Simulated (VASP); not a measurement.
Input of a VASP 6.6.1 run:

INCAR

```
  ALGO = Fast
  EDIFF = 1E-7
  ENCUT = 520
  GGA = PS
  ISIF = 2
  ISMEAR = -1
  ISPIN = 2
  LASPH = True
  LCHARG = False
  LMAXMIX = 4
  LORBIT = 11
  LREAL = False
  LWAVE = False
  MAGMOM = 0 3 3 3
  NBANDS = 32
  NELM = 150
  PREC = Accurate
  SIGMA = 0.05
```

KPOINTS

```
k-points
0
Gamma
  11 11 11
```

Contents of POSCAR:

```
Cr3As
1.0
   -1.7357210000      1.7357210000      4.0906500000
    1.7357210000     -1.7357210000      4.0906500000
    1.7357210000      1.7357210000     -4.0906500000
As Cr
1 3
Direct
    0.0000000000      0.0000000000      0.0000000000
    0.5000000000      0.5000000000      0.0000000000
    0.2500000000      0.7500000000      0.5000000000
    0.7500000000      0.2500000000      0.5000000000
```

Potentials or basis: VASP PAW PBE potentials, release 64 (As, Cr_pv).

The run is started by

```console
$ cat potpaw_PBE.64/As/POTCAR potpaw_PBE.64/Cr_pv/POTCAR > POTCAR
$ mpirun -np 1 vasp_std > vasp.out
```

**Question.** What does it give for the pressure?

**Answer.** -8.5 GPa.

**Question.** Predict the net moment.

**Answer.** 0.83 μB per cell.

**Question.** Predict the site moments.

**Answer.** As -0.02; Cr +1.12, -0.15 (each value once) μB.

Stress tensor (GPa, compression positive):
```
-8.28  0.00  0.00
 0.00 -8.28  0.00
 0.00  0.00 -8.91
```

Caveat: the cell stands under tension; the PAW data sets were made with another functional, which shifts forces and pressure a little.

Time and hardware: the PBEsol single point behind this (4 atoms in its input) needed 7.9 min of wall time on one MPI rank of Intel Xeon Platinum 8488C (Sapphire Rapids). The host was shared with other jobs, which can slow a run.
